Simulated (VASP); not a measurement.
# Sb (P6_3/mmc) in VASP: further runs

The runs below take Sb through single point, with PBE+D3(BJ).

All numbers are computed with VASP 6.6.1; they aren't measurements. Logs are shortened: lines on timing, memory, paths and dates and some standing lists are left out, and cuts for length are marked.

## Step 1: The cell of the first run

It takes space group P6_3/mmc (No. 194, hexagonal). Conventional cell: a = 3.369 Å, b = 3.369 Å, c = 5.250 Å, α = 90.00°, β = 90.00°, γ = 120.00°. Sb (site symmetry -6m2) has 12 Sb at 3.27 to 3.37 Å within 4.3 Å.

This isn't the form of Sb at room conditions, which is rhombohedral.

## Step 2: Single point, PBE+D3(BJ) (strain +0.000 along x and y, -0.015 along z)

Contents of INCAR:

```
SYSTEM = Sb
PREC = Accurate
ENCUT = 520
EDIFF = 1E-7
ISMEAR = 0
SIGMA = 0.15
LREAL = .FALSE.
LASPH = .TRUE.
NELM = 60
ALGO = Normal
ISIF = 2
LWAVE = .FALSE.
LCHARG = .TRUE.
GGA = PE
IVDW = 12
LELF = .TRUE.
LVHAR = .TRUE.
NBANDS = 12
```

Contents of KPOINTS:

```
regular mesh
0
G
  18 18 10
  0 0 0
```

Contents of POSCAR:

```
Sb
1.0
    3.3690001795      0.0000000000      0.0000000000
   -1.6845000898      2.9176397408      0.0000000000
    0.0000000000      0.0000000000      5.2500500000
Sb
2
Direct
    0.3333333333      0.6666666667      0.2500000000
    0.6666666667      0.3333333333      0.7500000000
```

Potentials or basis: VASP PAW PBE potentials, release 64 (Sb).

On the command line:

```sh
cat potpaw_PBE.64/Sb/POTCAR > POTCAR
mpirun -np 1 vasp_std > vasp.out
```

OUTCAR:

```text
SYSTEM = Sb
   PREC = Accurate
   ENCUT = 520
   EDIFF = 1E-7
   ISMEAR = 0
   LREAL = .FALSE.
   LASPH = .TRUE.
   NELM = 60
   ISIF = 2
   GGA = PE
   IVDW = 12
 IVDW          = 12

 ion  position               nearest neighbor table
   1  0.333  0.667  0.250-   2 3.27   2 3.27   2 3.27   2 3.27   2 3.27   2 3.27
   2  0.667  0.333  0.750-   1 3.27   1 3.27   1 3.27   1 3.27   1 3.27   1 3.27

  LATTYP: Found a hexagonal cell.
 ALAT       =     3.3690001795
 C/A-ratio  =     1.5583406709

  Lattice vectors:

 A1 = (   3.3690001795,   0.0000000000,   0.0000000000)
 A2 = (  -1.6845000898,   2.9176397408,   0.0000000000)
 A3 = (   0.0000000000,   0.0000000000,   5.2500500000)

Analysis of symmetry for initial positions (statically):
=====================================================================
 Subroutine PRICEL returns:
 Original cell was already a primitive cell.

 Routine SETGRP: Setting up the symmetry group for a
 hexagonal supercell.

 Subroutine GETGRP returns: Found 24 space group operations
 (whereof 12 operations were pure point group operations)
 out of a pool of 24 trial point group operations.

The static configuration has the point symmetry D_3d.
 The point group associated with its full space group is D_6h.

Analysis of symmetry for dynamics (positions and initial velocities):
=====================================================================
 Subroutine PRICEL returns:
 Original cell was already a primitive cell.

 Routine SETGRP: Setting up the symmetry group for a
 hexagonal supercell.

 Subroutine GETGRP returns: Found 24 space group operations
 (whereof 12 operations were pure point group operations)
 out of a pool of 24 trial point group operations.

The dynamic configuration has the point symmetry D_3d.
 The point group associated with its full space group is D_6h.

 Subroutine INISYM returns: Found 24 space group operations
 (whereof 12 operations are pure point group operations),
 and found     1 'primitive' translations

----------------------------------------------------------------------------------------

                                     Primitive cell

  volume of cell :      51.6055

  direct lattice vectors                    reciprocal lattice vectors
     3.369000179  0.000000000  0.000000000     0.296823968  0.171371398  0.000000000
    -1.684500090  2.917639741  0.000000000     0.000000000  0.342742795  0.000000000
     0.000000000  0.000000000  5.250050000     0.000000000  0.000000000  0.190474376

  length of vectors
     3.369000179  3.369000180  5.250050000     0.342742795  0.342742795  0.190474376

  position of ions in fractional coordinates (direct lattice)
     0.333333333  0.666666667  0.250000000
     0.666666667  0.333333333  0.750000000

  ion indices of the primitive-cell ions
   primitive index   ion index
                 1           1
                 2           2

----------------------------------------------------------------------------------------

 KPOINTS: regular mesh

Automatic generation of k-mesh.
 Grid dimensions read from file:
 generate k-points for:   18   18   10

 Generating k-lattice:

  Cartesian coordinates                     Fractional coordinates (reciprocal lattice)
     0.016490220  0.009520633  0.000000000     0.055555556 -0.000000000  0.000000000
     0.000000000  0.019041266  0.000000000     0.000000000  0.055555556  0.000000000
     0.000000000  0.000000000  0.019047438     0.000000000  0.000000000  0.100000000

  Length of vectors
     0.019041266  0.019041266  0.019047438

  Shift w.r.t. Gamma in fractional coordinates (k-lattice)
     0.000000000  0.000000000  0.000000000

 Subroutine IBZKPT returns following result:
 ===========================================

 Found    222 irreducible k-points:

 Following reciprocal coordinates:
            Coordinates               Weight
  0.000000  0.000000  0.000000      1.000000
  0.055556 -0.000000  0.000000      6.000000
  0.111111 -0.000000  0.000000      6.000000
  0.166667  0.000000  0.000000      6.000000
  0.222222 -0.000000  0.000000      6.000000
  0.277778 -0.000000  0.000000      6.000000
[... 16 lines left out ...]
  0.333333  0.111111  0.000000     12.000000
  0.388889  0.111111  0.000000     12.000000
 [... further k-points ...]
   k-points           NKPTS =    222   k-points in BZ     NKDIM =    222   number of bands    NBANDS=     12
   number of dos      NEDOS =    301   number of ions     NIONS =      2
   total plane-waves  NPLWV =  31360
   dimension x,y,z NGX =    28 NGY =   28 NGZ =   40
   dimension x,y,z NGXF=    56 NGYF=   56 NGZF=   80
   ions per type =               2
   NGX,Y,Z   is equivalent  to a cutoff of  13.82, 13.82, 12.67 a.u.
   NGXF,Y,Z  is equivalent  to a cutoff of  27.63, 27.63, 25.33 a.u.
 SYSTEM =  Sb
   PREC   = accura    normal or accurate (medium, high low for compatibility)
   ISTART =      0    job   : 0-new  1-cont  2-samecut
   ICHARG =      2    charge: 1-file 2-atom 10-const
   ISPIN  =      1    spin polarized calculation?
   LNONCOLLINEAR =      F non collinear calculations
   LSORBIT =      F    spin-orbit coupling
   LASPH  =      T    aspherical Exc in radial PAW
   ENCUT  =  520.0 eV  38.22 Ry    6.18 a.u.   6.26  6.26  9.76*2*pi/ulx,y,z
   NELM   =     60;   NELMIN=  2; NELMDL= -5     # of ELM steps
   EDIFF  = 0.1E-06   stopping-criterion for ELM
   LREAL  =      F    real-space projection
   EDIFFG = 0.1E-05   stopping-criterion for IOM
   NSW    =      0    number of steps for IOM
   IBRION =     -1    ionic relax: 0-MD 1-quasi-New 2-CG
   NFREE  =      0    steps in history (QN), initial steepest desc. (CG)
   ISIF   =      2    stress and relaxation
   ISYM   =      2    0-nonsym 1-usesym 2-fastsym
   POTIM  = 0.5000    time-step for ionic-motion
   TEBEG  =    0.0;   TEEND  =   0.0 temperature during run
   PSTRESS=    0.0 pullay stress
   NELECT =      10.0000    total number of electrons
   NUPDOWN=      -1.0000    fix difference up-down
   EMIN   =  10.00;   EMAX   =-10.00  energy-range for DOS
   EFERMI =   0.00;   METHOD = LEGACY
   ISMEAR =     0;   SIGMA  =   0.15  broadening in eV -4-tet -1-fermi 0-gaus
   EFERMI_NEDOS =   21; number of points for ismear=-14 and -15
   IALGO  =     38    algorithm
   IMIX   =      4    mixing-type and parameters
     AMIX     =   0.40;   BMIX     =  1.00
     AMIX_MAG =   1.60;   BMIX_MAG =  1.00
  volume/ion in A,a.u.               =      25.80       174.13
  Fermi-wavevector in a.u.,A,eV,Ry     =   0.947348  1.790228 12.210791  0.897468
  Thomas-Fermi vector in A             =   2.075433
   LORBIT       =      0    0 simple, 1 ext, 2 COOP (PROOUT), +10 PAW based schemes
   GGA     = PE    functional components
   LHFCALC =     F    Hartree Fock is set to
   AEXX    =    0.0000 exact exchange contribution
   IVDW    =    12    specifies the selected vdW correction
   LEPSILON=     F    determine dielectric tensor
   LRPA    =     F    only Hartree local field effects (RPA)
 non-spin polarized calculation
 Gauss-broadening in eV      SIGMA  =   0.15
  energy-cutoff  :      520.00
  volume of cell :       51.61
 maximum number of plane-waves:      1412
 NGX is ok and might be reduce to    28

 number of electron      10.0000000 magnetization

 Free energy of the ion-electron system (eV)
  ---------------------------------------------------
  ext. energy  EPLUGINS =         0.00000000
  ---------------------------------------------------
  free energy    TOTEN  =        -7.68209093 eV

  energy without entropy =       -7.66511940  energy(sigma->0) =       -7.67360517

 E-fermi :   9.0632     XC(G=0): -10.4176

 val. band max:        9.0588415586   @ k =   0.1667   0.0000   0.1000
 cond. band min:       9.0867670420   @ k =   0.4444   0.0556   0.2000
 fundamental gap:      0.0279254833
 Fermi energy:         9.0631623517

 k-point     1 :       0.0000    0.0000    0.0000
  band No.  band energies     occupation
      1      -4.1824      2.00000
      2       0.2967      2.00000
      3       3.0895      2.00000
      4      12.3229      0.00000
      5      12.3229      0.00000
      6      14.2166      0.00000
      7      14.2166      0.00000
      8      15.5013      0.00000
      9      16.3783      0.00000
     10      17.8433      0.00000
     11      18.9992      0.00000
     12      18.9992      0.00000

 k-point     2 :       0.0556   -0.0000    0.0000
  band No.  band energies     occupation
      1      -4.1280      2.00000
      2       0.3430      2.00000
      3       3.1467      2.00000
      4      11.7125      0.00000
      5      12.0945      0.00000
      6      13.9377      0.00000
      7      14.3211      0.00000
      8      15.3786      0.00000
      9      16.7511      0.00000
     10      17.6913      0.00000
     11      18.9589      0.00000
     12      19.1932      0.00000

 k-point     3 :       0.1111   -0.0000    0.0000
  band No.  band energies     occupation
      1      -3.9649      2.00000
      2       0.4802      2.00000
      3       3.3174      2.00000
      4      10.4346      0.00000
      5      11.5898      0.00000
      6      13.1933      0.00000
      7      14.4271      0.00000
      8      14.9807      0.00000
      9      16.5723      0.00000
     10      17.9540      0.00000
     11      19.0697      0.00000
     12      19.1770      0.00000
[... 286 lines left out ...]
 k-point    23 :       0.3333    0.1111    0.0000
  band No.  band energies     occupation
      1      -1.4675      2.00000
      2       1.6223      2.00000
      3       4.8702      2.00000
      4       5.8671      2.00000
      5       7.2716      2.00000
      6       8.6199      1.99997
      7      10.1554      0.00000
      8      11.9509      0.00000
      9      15.0379      0.00000
     10      15.2223      0.00000
     11      19.4548      0.00000
     12      19.9766      0.00000

 k-point    24 :       0.3889    0.1111    0.0000
  band No.  band energies     occupation
      1      -0.8148      2.00000
      2       1.2336      2.00000
      3       4.8474      2.00000
      4       6.4929      2.00000
      5       6.7489      2.00000
      6       8.1011      2.00000
      7       9.3113      0.01931
      8      11.7886      0.00000
      9      14.8821      0.00000
     10      15.0269      0.00000
     11      19.4113      0.00000
     12      19.9729      0.00000

 [... further k-points ...]

------------------------ aborting loop because EDIFF is reached ----------------------------------------

 Edisp (eV)   -1.09471

 E8    (eV) :    -0.5050

  FORCE on cell =-STRESS in cart. coord.  units (eV):
  Direction    XX          YY          ZZ          XY          YZ          ZX
  --------------------------------------------------------------------------------------
  -------------------------------------------------------------------------------------
  Total       0.10501     0.10501     0.52759    -0.00000     0.00000     0.00000
  in kB       3.26036     3.26036    16.37976    -0.00000     0.00000     0.00000
  external pressure =        7.63 kB  Pullay stress =        0.00 kB

 VOLUME and BASIS-vectors are now :
 -----------------------------------------------------------------------------
  energy-cutoff  :      520.00
  volume of cell :       51.61
      direct lattice vectors                 reciprocal lattice vectors
     3.369000179  0.000000000  0.000000000     0.296823968  0.171371398  0.000000000
    -1.684500090  2.917639741  0.000000000     0.000000000  0.342742795  0.000000000
     0.000000000  0.000000000  5.250050000     0.000000000  0.000000000  0.190474376

 POSITION                                       TOTAL-FORCE (eV/Angst)
 -----------------------------------------------------------------------------------
     -0.00000      1.94509      1.31251        -0.000000      0.000000      0.000000
      1.68450      0.97255      3.93754         0.000000     -0.000000      0.000000
 -----------------------------------------------------------------------------------
    total drift:                               -0.000000      0.000000      0.000000

  FREE ENERGIE OF THE ION-ELECTRON SYSTEM (eV)
  ---------------------------------------------------
  free  energy   TOTEN  =        -8.7768035770 eV

  energy  without entropy=       -8.7598320459  energy(sigma->0) =       -8.76831781
```

It took 1.7 min on 1 thread of AMD EPYC 7R13 (Zen 3), shared host; peak memory 0.24 GiB.

Results:

```
Free energy                : -8.7768 eV
Pressure                   : 0.8 GPa
Band gap on the k mesh     : zero (bands 5 and 6 overlap by 7.56 eV)
Dispersion energy per atom : -0.547 eV
```

Levels at points of the mesh, in eV from the Fermi level:
| k point | band 3 | band 4 | band 5 | band 6 | band 7 | band 8 |
| --- | --- | --- | --- | --- | --- | --- |
| (0.00, 0.00, 0.00) | -5.97 | 3.26 | 3.26 | 5.15 | 5.15 | 6.44 |
| (0.50, 0.00, 0.00) | -4.13 | -2.77 | -2.42 | -0.18 | 0.04 | 3.92 |
| (0.00, 0.00, 0.50) | -0.19 | -0.19 | 4.21 | 4.21 | 4.21 | 4.21 |
| (0.50, 0.00, 0.50) | -5.55 | -5.55 | 1.46 | 1.46 | 2.21 | 2.21 |

Caveat: the cell differs from its parent crystal (strain +0.000 along x and y, -0.015 along z); spin-orbit coupling is left out, which moves the levels of the heavy elements.

## Step 3: Single point, PBE+D3(BJ) (strain -0.015 along x and y, +0.015 along z)

Contents of INCAR:

```
SYSTEM = Sb
PREC     = Accurate       ! precision mode
ENCUT    = 520            ! plane-wave cutoff, eV
EDIFF    = 1E-6           ! SCF threshold, eV
ISMEAR   = 0              ! smearing method
SIGMA    = 0.15           ! smearing width, eV
LREAL    = .False.        ! projectors in reciprocal space
LASPH    = .True.         ! aspherical terms in the spheres
NELM     = 80             ! most SCF steps
ALGO     = Normal         ! electronic algorithm
ISIF     = 2              ! what is computed and relaxed
LWAVE    = .False.        ! write WAVECAR
LCHARG   = .True.         ! write CHGCAR
GGA      = PE             ! functional
IVDW     = 12             ! dispersion correction
LELF     = .True.         ! ELF
LVHAR    = .True.       
NBANDS   = 12             ! bands
```

Contents of KPOINTS:

```
Automatic mesh
0
Gamma
  18 18 10
  0 0 0
```

Contents of POSCAR:

```
Sb
1.0
    3.3184651768      0.0000000000      0.0000000000
   -1.6592325884      2.8738751447      0.0000000000
    0.0000000000      0.0000000000      5.4099500000
Sb
2
Direct
    0.3333333333      0.6666666667      0.2500000000
    0.6666666667      0.3333333333      0.7500000000
```

Potentials or basis: VASP PAW PBE potentials, release 64 (Sb).

On the command line:

```sh
cat potpaw_PBE.64/Sb/POTCAR > POTCAR
mpirun -np 1 vasp_std > vasp.out
```

It took 88 s on 1 thread of AMD EPYC 7R13 (Zen 3), shared host; peak memory 0.24 GiB.

The run converged. Its results:

| Quantity | Value |
| --- | --- |
| Free energy | -8.7921 eV |
| Pressure | 0.7 GPa |
| Band gap on the k mesh | zero (bands 5 and 6 overlap by 8.02 eV) |
| Dispersion energy per atom | -0.547 eV |

Stress tensor (GPa, compression positive):
```
0.35 0.00 0.00
0.00 0.35 0.00
0.00 0.00 1.28
```

Levels at points of the mesh, in eV from the Fermi level:
| k point | band 2 | band 3 | band 4 | band 5 | band 6 | band 7 | band 8 | band 9 |
| --- | --- | --- | --- | --- | --- | --- | --- | --- |
| (0.00, 0.00, 0.00) | -9.28 | -6.12 | 3.73 | 3.73 | 5.45 | 5.45 | 5.74 | 7.85 |
| (0.50, 0.00, 0.00) | -8.19 | -4.44 | -3.19 | -2.42 | -0.23 | 0.35 | 3.82 | 4.41 |
| (0.00, 0.00, 0.50) | -12.01 | -0.81 | -0.81 | 4.59 | 4.59 | 4.59 | 4.59 | 8.77 |
| (0.50, 0.00, 0.50) | -8.58 | -5.60 | -5.60 | 1.65 | 1.65 | 1.89 | 1.89 | 5.80 |

Caveat: the cell differs from its parent crystal (strain -0.015 along x and y, +0.015 along z); spin-orbit coupling is left out, which moves the levels of the heavy elements.

(Part 1 of 2 ends here.)

The gap in the log of VASP goes by the Fermi energy; the results here count the filled bands.